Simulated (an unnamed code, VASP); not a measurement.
Zr3HC2: VASP beside the unnamed code

```
CELL_PARAMETERS angstrom
3.35958 0.00000 0.00000
-1.67979 2.90948 0.00000
0.00000 0.00000 8.02385
ATOMIC_POSITIONS crystal
Zr 0.00000 0.00000 0.50000
Zr 0.33333 0.66667 0.17808
Zr 0.66667 0.33333 0.82191
H 0.00000 0.00000 0.00000
C 0.33333 0.66667 0.67558
C 0.66667 0.33333 0.32442
```

Alike in both runs: task single point; functional PBEsol; k mesh 8 × 8 × 3; occupations gaussian, width 0.3 eV; no spin polarisation.

|  | VASP | unnamed code |
| --- | --- | --- |
| version | VASP 6.6.1 | unnamed code |
| potentials or method | VASP PAW PBE potentials, release 64 (Zr_sv, H, C), cutoff 520 eV | plane waves, PAW |
| valence electrons in the cell | 45 | 45 |

The unnamed code gave:

```
pressure (GPa)                                                : -6.6
traceless stress, the component that is largest in VASP (GPa) : 0.46
rms of the force components (eV/Å)                            : 0.125
```

Estimate VASP's values.

pressure (GPa): -6.3; traceless stress, the component that is largest in VASP (GPa): 0.45; rms of the force components (eV/Å): 0.118.

VASP's potentials were made for PBE, not for PBEsol. Atom by atom the forces differ by 0.007 eV/Å (rms over components).
